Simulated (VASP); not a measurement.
# Si2Mo (P6_422) in VASP: single point with r2SCAN

Aim: the single point of Si2Mo with r2SCAN.

All numbers are computed with VASP 6.6.1; they aren't measurements. Logs are shortened: lines on timing, memory, paths and dates and some standing lists are left out, and cuts for length are marked.

## (1) The cell of the first run

The structure is hexagonal, space group P6_422 (No. 181). Conventional cell: a = 4.791 Å, b = 4.791 Å, c = 6.674 Å, α = 90.00°, β = 90.00°, γ = 120.00°. Mo (site symmetry 222) has 10 Si at 2.63 to 2.81 Å and 4 Mo at 3.27 Å within 3.5 Å. Within 3.4 Å of Si (site symmetry 2) lie 9 Si at 2.60 to 3.32 Å and 5 Mo at 2.63 to 2.81 Å.

## (2) Single point, r2SCAN

POSCAR reads:

```
Si2Mo
1.0
    4.7913780000      0.0000000000      0.0000000000
   -2.3956890000      4.1494600000      0.0000000000
    0.0000000000      0.0000000000      6.6742030000
Mo Si
3 6
Direct
    0.5000000000      0.5000000000      0.1667000000
    0.0000000000      0.5000000000      0.8333700000
    0.5000000000      0.0000000000      0.5000300000
    0.8382000000      0.1618000000      0.1667000000
    0.6764000000      0.8382000000      0.8333700000
    0.8382000000      0.6764000000      0.5000300000
    0.1618000000      0.8382000000      0.1667000000
    0.3236000000      0.1618000000      0.8333700000
    0.1618000000      0.3236000000      0.5000300000
```

INCAR.step1 reads:

```
  PREC = Accurate
  ENCUT = 520
  ISMEAR = -1
  SIGMA = 0.1
  LREAL = F
  LASPH = T
  NELM = 100
  NBANDS = 43
  GGA = PE
  ALGO = Normal
  EDIFF = 1E-4
  LWAVE = T
  LCHARG = F
```

INCAR.step2 reads:

```
  PREC = Accurate
  ENCUT = 520
  EDIFF = 1E-6
  ISMEAR = -1
  SIGMA = 0.1
  LREAL = F
  LASPH = T
  NELM = 100
  ALGO = Normal
  ISIF = 2
  LWAVE = F
  LCHARG = F
  METAGGA = R2SCAN
  LMIXTAU = T
  NBANDS = 43
  ISTART = 1
```

KPOINTS reads:

```
regular mesh
0
Gamma
  8 8 5
```

Potentials or basis: VASP PAW PBE potentials, release 64 (Mo_sv, Si).

The run is started by

```bash
$ cat potpaw_PBE.64/Mo_sv/POTCAR potpaw_PBE.64/Si/POTCAR > POTCAR
$ cp INCAR.step1 INCAR
$ mpirun -np 1 vasp_std > vasp.out
$ cp INCAR.step2 INCAR
$ mpirun -np 1 vasp_std > vasp.out
```

OUTCAR:

```text
PREC = Accurate
   ENCUT = 520
   EDIFF = 1E-6
   ISMEAR = -1
   LREAL = F
   LASPH = T
   NELM = 100
   ISIF = 2
   METAGGA = R2SCAN
   ISTART = 1

 ion  position               nearest neighbor table
   1  0.500  0.500  0.167-   6 2.63   9 2.63   8 2.63   5 2.63   7 2.75   4 2.75   7 2.75   4 2.75
                             4 2.81   7 2.81   2 3.27   2 3.27   3 3.27   3 3.27
   2  0.000  0.500  0.833-   4 2.63   7 2.63   6 2.63   9 2.63   8 2.75   5 2.75   8 2.75   5 2.75
                             5 2.81   8 2.81   1 3.27   1 3.27   3 3.27   3 3.27
   3  0.500  0.000  0.500-   4 2.63   7 2.63   5 2.63   8 2.63   9 2.75   6 2.75   9 2.75   6 2.75
                             9 2.81   6 2.81   1 3.27   1 3.27   2 3.27   2 3.27
   4  0.838  0.162  0.167-   9 2.60   5 2.60   3 2.63   2 2.63   7 2.69   1 2.75   1 2.75   1 2.81
                             7 2.81   7 2.81
   5  0.676  0.838  0.833-   4 2.60   6 2.60   1 2.63   3 2.63   8 2.69   2 2.75   2 2.75   2 2.81
                             8 2.81   8 2.81
   6  0.838  0.676  0.500-   7 2.60   5 2.60   1 2.63   2 2.63   9 2.69   3 2.75   3 2.75   3 2.81
                             9 2.81   9 2.81
   7  0.162  0.838  0.167-   6 2.60   8 2.60   3 2.63   2 2.63   4 2.69   1 2.75   1 2.75   1 2.81
                             4 2.81   4 2.81
   8  0.324  0.162  0.833-   7 2.60   9 2.60   1 2.63   3 2.63   5 2.69   2 2.75   2 2.75   2 2.81
                             5 2.81   5 2.81
   9  0.162  0.324  0.500-   4 2.60   8 2.60   1 2.63   2 2.63   6 2.69   3 2.75   3 2.75   3 2.81
                             6 2.81   6 2.81

  LATTYP: Found a hexagonal cell.
 ALAT       =     4.7913780000
 C/A-ratio  =     1.3929610646

  Lattice vectors:

 A1 = (   4.7913780000,   0.0000000000,   0.0000000000)
 A2 = (  -2.3956890000,   4.1494600000,   0.0000000000)
 A3 = (   0.0000000000,   0.0000000000,   6.6742030000)

Analysis of symmetry for initial positions (statically):
=====================================================================
 Subroutine PRICEL returns:
 Original cell was already a primitive cell.

 Routine SETGRP: Setting up the symmetry group for a
 hexagonal supercell.

 Subroutine GETGRP returns: Found  4 space group operations
 (whereof  2 operations were pure point group operations)
 out of a pool of 24 trial point group operations.

The static configuration has the point symmetry C_2 .
 The point group associated with its full space group is D_2 .

Analysis of symmetry for dynamics (positions and initial velocities):
=====================================================================
 Subroutine PRICEL returns:
 Original cell was already a primitive cell.

 Routine SETGRP: Setting up the symmetry group for a
 hexagonal supercell.

 Subroutine GETGRP returns: Found  4 space group operations
 (whereof  2 operations were pure point group operations)
 out of a pool of 24 trial point group operations.

The dynamic configuration has the point symmetry C_2 .
 The point group associated with its full space group is D_2 .

 Subroutine INISYM returns: Found  4 space group operations
 (whereof  2 operations are pure point group operations),
 and found     1 'primitive' translations

----------------------------------------------------------------------------------------

                                     Primitive cell

  volume of cell :     132.6940

  direct lattice vectors                    reciprocal lattice vectors
     4.791378000  0.000000000  0.000000000     0.208708225  0.120497607  0.000000000
    -2.395689000  4.149460000  0.000000000     0.000000000  0.240995214  0.000000000
     0.000000000  0.000000000  6.674203000     0.000000000  0.000000000  0.149830624

  length of vectors
     4.791378000  4.791382272  6.674203000     0.240995429  0.240995214  0.149830624

  position of ions in fractional coordinates (direct lattice)
     0.500000000  0.500000000  0.166700000
     0.000000000  0.500000000  0.833370000
     0.500000000  0.000000000  0.500030000
     0.838200000  0.161800000  0.166700000
     0.676400000  0.838200000  0.833370000
     0.838200000  0.676400000  0.500030000
     0.161800000  0.838200000  0.166700000
     0.323600000  0.161800000  0.833370000
     0.161800000  0.323600000  0.500030000

  ion indices of the primitive-cell ions
   primitive index   ion index
                 1           1
                 2           2
                 3           3
                 4           4
                 5           5
                 6           6
                 7           7
                 8           8
                 9           9

----------------------------------------------------------------------------------------

 KPOINTS: regular mesh

Automatic generation of k-mesh.
 Grid dimensions read from file:
 generate k-points for:    8    8    5

 Generating k-lattice:

  Cartesian coordinates                     Fractional coordinates (reciprocal lattice)
     0.026088528  0.015062201  0.000000000     0.125000000  0.000000000  0.000000000
     0.000000000  0.030124402  0.000000000     0.000000000  0.125000000  0.000000000
     0.000000000  0.000000000  0.029966125     0.000000000  0.000000000  0.200000000

  Length of vectors
     0.030124429  0.030124402  0.029966125

  Shift w.r.t. Gamma in fractional coordinates (k-lattice)
     0.000000000  0.000000000  0.000000000

 Subroutine IBZKPT returns following result:
 ===========================================

 Found     63 irreducible k-points:

 Following reciprocal coordinates:
            Coordinates               Weight
  0.000000  0.000000  0.000000      1.000000
  0.125000  0.000000  0.000000      4.000000
 -0.125000  0.125000  0.000000      2.000000
  0.250000  0.000000  0.000000      4.000000
 -0.250000  0.250000  0.000000      2.000000
  0.375000  0.000000  0.000000      4.000000
[... 16 lines left out ...]
  0.125000  0.000000  0.200000      8.000000
 -0.125000  0.125000  0.200000      4.000000
 [... further k-points ...]
   k-points           NKPTS =     63   k-points in BZ     NKDIM =     63   number of bands    NBANDS=     43
   number of dos      NEDOS =    301   number of ions     NIONS =      9
   total plane-waves  NPLWV =  64800
   dimension x,y,z NGX =    36 NGY =   36 NGZ =   50
   dimension x,y,z NGXF=    72 NGYF=   72 NGZF=  100
   ions per type =               3   6
   NGX,Y,Z   is equivalent  to a cutoff of  12.49, 12.49, 12.45 a.u.
   NGXF,Y,Z  is equivalent  to a cutoff of  24.98, 24.98, 24.91 a.u.
 SYSTEM =  unknown system
   PREC   = accura    normal or accurate (medium, high low for compatibility)
   ISTART =      1    job   : 0-new  1-cont  2-samecut
   ICHARG =      0    charge: 1-file 2-atom 10-const
   ISPIN  =      1    spin polarized calculation?
   LNONCOLLINEAR =      F non collinear calculations
   LSORBIT =      F    spin-orbit coupling
   LASPH  =      T    aspherical Exc in radial PAW
   ENCUT  =  520.0 eV  38.22 Ry    6.18 a.u.   8.91  8.91 12.41*2*pi/ulx,y,z
   NELM   =    100;   NELMIN=  2; NELMDL=  0     # of ELM steps
   EDIFF  = 0.1E-05   stopping-criterion for ELM
   LREAL  =      F    real-space projection
[... 7 lines left out ...]
   TEBEG  =    0.0;   TEEND  =   0.0 temperature during run
   PSTRESS=    0.0 pullay stress
   NELECT =      66.0000    total number of electrons
   NUPDOWN=      -1.0000    fix difference up-down
   EMIN   =  10.00;   EMAX   =-10.00  energy-range for DOS
   EFERMI =   0.00;   METHOD = LEGACY
   ISMEAR =    -1;   SIGMA  =   0.10  broadening in eV -4-tet -1-fermi 0-gaus
   EFERMI_NEDOS =   21; number of points for ismear=-14 and -15
   IALGO  =     38    algorithm
   IMIX   =      4    mixing-type and parameters
     AMIX     =   0.40;   BMIX     =  1.00
     AMIX_MAG =   1.60;   BMIX_MAG =  1.00
  volume/ion in A,a.u.               =      14.74        99.50
  Fermi-wavevector in a.u.,A,eV,Ry     =   1.297097  2.451157 22.891254  1.682460
  Thomas-Fermi vector in A             =   2.428511
   LORBIT       =      0    0 simple, 1 ext, 2 COOP (PROOUT), +10 PAW based schemes
   METAGGA = R2SCAN    functional components
   LHFCALC =     F    Hartree Fock is set to
   AEXX    =    0.0000 exact exchange contribution
   IVDW    =     0    specifies the selected vdW correction
   LEPSILON=     F    determine dielectric tensor
   LRPA    =     F    only Hartree local field effects (RPA)
 non-spin polarized calculation
  energy-cutoff  :      520.00
  volume of cell :      132.69
 maximum number of plane-waves:      3594
   NGX = 17   NGY = 17   NGZ = 25

 number of electron      65.9999993 magnetization

 Free energy of the ion-electron system (eV)
  ---------------------------------------------------
  ext. energy  EPLUGINS =         0.00000000
  ---------------------------------------------------
  free energy    TOTEN  =      -133.96947765 eV

  energy without entropy =     -133.94305483  energy(sigma->0) =     -133.95626624

 E-fermi :  11.4516     XC(G=0): -12.8850

 val. band max:       11.3710978076   @ k =   0.5000   0.0000   0.4000
 cond. band min:      11.6113809123   @ k =   0.5000   0.5000   0.0000
 fundamental gap:      0.2402831047
 Fermi energy:        11.4515793654

 k-point     1 :       0.0000    0.0000    0.0000
  band No.  band energies     occupation
      1     -51.7640      2.00000
      2     -51.7420      2.00000
      3     -51.7419      2.00000
      4     -25.2359      2.00000
      5     -25.2359      2.00000
      6     -25.2051      2.00000
[... 35 lines left out ...]
     42      14.1658      0.00000
     43      14.8154      0.00000

 k-point     2 :       0.1250    0.0000    0.0000
  band No.  band energies     occupation
      1     -51.7632      2.00000
      2     -51.7427      2.00000
      3     -51.7419      2.00000
      4     -25.2374      2.00000
      5     -25.2364      2.00000
      6     -25.2193      2.00000
[... 35 lines left out ...]
     42      14.4292      0.00000
     43      14.9175      0.00000

 k-point     3 :      -0.1250    0.1250    0.0000
  band No.  band energies     occupation
      1     -51.7632      2.00000
      2     -51.7426      2.00000
      3     -51.7420      2.00000
      4     -25.2374      2.00000
      5     -25.2364      2.00000
      6     -25.2193      2.00000
[... 35 lines left out ...]
     42      14.4293      0.00000
     43      14.9158      0.00000

 k-point     4 :       0.2500    0.0000    0.0000
  band No.  band energies     occupation
      1     -51.7611      2.00000
      2     -51.7447      2.00000
      3     -51.7419      2.00000
      4     -25.2414      2.00000
      5     -25.2382      2.00000
      6     -25.2308      2.00000
[... 863 lines left out ...]
     42      14.1882      0.00000
     43      14.5375      0.00000

 k-point    23 :       0.1250    0.0000    0.2000
  band No.  band energies     occupation
      1     -51.7620      2.00000
      2     -51.7478      2.00000
      3     -51.7380      2.00000
      4     -25.2455      2.00000
      5     -25.2308      2.00000
      6     -25.2251      2.00000
[... 35 lines left out ...]
     42      14.5083      0.00000
     43      14.6155      0.00000

 k-point    24 :      -0.1250    0.1250    0.2000
  band No.  band energies     occupation
      1     -51.7620      2.00000
      2     -51.7478      2.00000
      3     -51.7380      2.00000
      4     -25.2455      2.00000
      5     -25.2308      2.00000
      6     -25.2251      2.00000
[... 35 lines left out ...]
     42      14.5083      0.00000
     43      14.6155      0.00000

 [... further k-points ...]
[... 5 lines left out ...]
  --------------------------------------------------------------------------------------
  -------------------------------------------------------------------------------------
  Total      -15.3767521    -15.3769357    -12.3115638     -0.0001273      0.0000000      0.0000000
  in kB     -185.6623175   -185.6645336   -148.6525532     -0.0015369      0.0000000      0.0000000
  external PRESSURE =    -173.3264681 kB  Pullay stress =       0.0000000 kB

 VOLUME and BASIS-vectors are now :
 -----------------------------------------------------------------------------
  energy-cutoff  :      520.00
  volume of cell :      132.69
      direct lattice vectors                 reciprocal lattice vectors
     4.791378000  0.000000000  0.000000000     0.208708225  0.120497607  0.000000000
    -2.395689000  4.149460000  0.000000000     0.000000000  0.240995214  0.000000000
     0.000000000  0.000000000  6.674203000     0.000000000  0.000000000  0.149830624

 POSITION                                       TOTAL-FORCE (eV/Angst)
 -----------------------------------------------------------------------------------
      1.19784      2.07473      1.11259         0.000000     -0.000000      0.000000
     -1.19784      2.07473      5.56208         0.000000     -0.000000     -0.000415
      2.39569      0.00000      3.33730         0.000000     -0.000000      0.000415
      3.62851      0.67138      1.11259        -0.165817      0.095735      0.000000
      1.23282      3.47808      5.56208        -0.165820     -0.095698     -0.000153
      2.39569      2.80669      3.33730         0.000033     -0.191454      0.000153
     -1.23282      3.47808      1.11259         0.165817     -0.095735      0.000000
      1.16287      0.67138      5.56208         0.165820      0.095698     -0.000153
      0.00000      1.34277      3.33730        -0.000033      0.191454      0.000153
 -----------------------------------------------------------------------------------
    total drift:                                0.000000     -0.000000     -0.000003

  FREE ENERGIE OF THE ION-ELECTRON SYSTEM (eV)
  ---------------------------------------------------
  free  energy   TOTEN  =      -133.9694776478 eV

  energy  without entropy=     -133.9430548264  energy(sigma->0) =     -133.95626624
```

Run time: 12 min. Hardware: 1 thread of AMD EPYC 9R45 (Zen 5), shared host; peak memory 0.41 GiB.

Results:

| Quantity | Value |
| --- | --- |
| Free energy | -133.9695 eV |
| Pressure | -17.3 GPa |
| Largest force | 0.191 eV/Å |
| Band gap on the k mesh | 0.24 eV (least direct gap 0.54 eV) |

Forces on the atoms (eV/Å):
```
Mo   0.000  0.000  0.000
Mo   0.000  0.000  0.000
Mo   0.000  0.000  0.000
Si  -0.166  0.096  0.000
Si  -0.166 -0.096  0.000
Si   0.000 -0.191  0.000
Si   0.166 -0.096  0.000
Si   0.166  0.096  0.000
Si   0.000  0.191  0.000
```

Levels at points of the mesh, in eV from the valence-band top:
```tsv
k point	band 29	band 30	band 31	band 32	band 33	band 34	band 35	band 36	band 37	band 38
(0.00, 0.00, 0.00)	-2.97	-2.91	-2.91	-2.11	-0.58	1.90	2.13	2.13	2.27	2.34
(0.50, 0.00, 0.00)	-2.09	-1.87	-1.32	-1.02	-0.55	0.24	0.74	0.78	1.36	1.66
(0.50, 0.50, 0.00)	-2.09	-1.87	-1.32	-1.02	-0.55	0.24	0.74	0.78	1.36	1.66
```

Caveat: the cell stands under tension; the PAW data sets were made with another functional, which shifts forces and pressure a little.
